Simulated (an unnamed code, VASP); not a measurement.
# Ga4SbP3: VASP beside the unnamed code

The input INCAR:

```
SYSTEM = Ga4SbP3
PREC = Accurate
ENCUT = 520
EDIFF = 1E-6
ISMEAR = -1
SIGMA = 0.02
LREAL = .FALSE.
LASPH = .TRUE.
NELM = 60
ALGO = Normal
ISIF = 2
LWAVE = .FALSE.
LCHARG = .FALSE.
GGA = PE
NBANDS = 46
```

Contents of KPOINTS:

```
regular mesh
0
G
  6 6 4
  0 0 0
```

The input POSCAR:

```
Ga4SbP3
1.0
    6.5864831875     -1.9871376933     -0.0006659162
    6.5864831875      1.9871376933     -0.0006659162
   -1.1982272080      0.0000000000      6.7831450815
P Sb Ga
3 1 4
Direct
    0.0030399878      0.0030399878      0.0089901496
    0.4971151684      0.4971151684      0.4928080423
    0.7492550345      0.7492550345      0.2488514421
    0.2510301274      0.2510301274      0.7502629289
    0.4522927320      0.4522927320      0.8174613263
    0.9336055443      0.9336055443      0.3127990212
    0.1848798828      0.1848798828      0.0820962355
    0.6787815227      0.6787815227      0.5367308543
```

Input for the unnamed code:

```yaml
crystal:
  lattice:
    - [6.5864831875, -1.9871376933, -0.0006659162]
    - [6.5864831875, 1.9871376933, -0.0006659162]
    - [-1.198227208, 0.0, 6.7831450815]
  atoms:
    - { symbol: P, position: [0.0030399878, 0.0030399878, 0.0089901496] }
    - { symbol: P, position: [0.4971151684, 0.4971151684, 0.4928080423] }
    - { symbol: P, position: [0.7492550345, 0.7492550345, 0.2488514421] }
    - { symbol: Sb, position: [0.2510301274, 0.2510301274, 0.7502629289] }
    - { symbol: Ga, position: [0.452292732, 0.452292732, 0.8174613263] }
    - { symbol: Ga, position: [0.9336055443, 0.9336055443, 0.3127990212] }
    - { symbol: Ga, position: [0.1848798828, 0.1848798828, 0.0820962355] }
    - { symbol: Ga, position: [0.6787815227, 0.6787815227, 0.5367308543] }
kpoints:
  mp_grid: { grid: [6, 6, 4] }
  band_path:
    path:
      - [[0.0, 0.0, 0.0], [-0.2734665386818, 0.2734665386818, 6.70213544174e-19]]
      - [[0.2734665386818, 0.7265334613182, -3.855301078457e-17], [0.5, 0.5, -3.855301078457e-17], [0.0, 0.0, 0.0], [0.5, 0.5, -0.5], [0.2656554186369, 0.7343445813631, -0.5]]
      - [[-0.2656554186369, 0.2656554186369, -0.5], [-6.956457074367e-21, -6.956457074367e-21, -0.5], [0.0, 0.0, 0.0]]
      - [[1.511997424899e-17, 0.5, -0.5], [0.0, 0.0, 0.0], [1.477216143393e-17, 0.5, -1.927650539228e-17]]
    npoints: 10
hamiltonian:
  xc: pbe
scf:
  occupations: { method: fermi_dirac, width: 0.02 }
  n_extra_bands: 6
output:
  forces: true
  stress: true
  eigenvalues: true
```

Alike in both runs: task single point; functional PBE; k mesh 6 × 6 × 4; occupations fermi-dirac, width 0.02 eV; no spin polarisation.

|  | VASP | unnamed code |
| --- | --- | --- |
| version | VASP 6.6.1 | unnamed code |
| potentials or method | VASP PAW PBE potentials, release 64 (P, Sb, Ga_d) | plane waves, PAW |
| plane-wave cutoff (eV) | 520 | 420 |
| valence electrons in the cell | 72 | 82 |

```csv
,VASP,unnamed code,unnamed code less VASP
pressure (GPa),2.3,2.3,-0.03
rms of the force components (eV/Å),0.025,0.023,-0.0024
```

Atom by atom the forces differ by 0.004 eV/Å (rms over components). The functional is the same, so the differences come from potentials, cutoffs and numerics. VASP's potentials hold 72 valence electrons a cell and the unnamed code's 82, so a difference there can come from the potentials and not from the codes.

Spin-orbit coupling is off throughout.

Run times:

|  | VASP | unnamed code |
| --- | --- | --- |
| wall time | not given | 23 s |
| run on | 1 core | 4 threads |
| processor | virtual AMD Turin | Arm Neoverse V1 |
| launch command | `mpirun -np 1 vasp_std > vasp.out` | `dft run input.yaml --threads 4 --pin off --max-ram 6451MiB --backend cpu --events-out ev --progress --plain --runs-dir out` |

Each time is that of a single run on a shared host, so it is rough. A run may also have computed things that aren't shown. The unnamed code was a development build. These times show the scale of the cost.
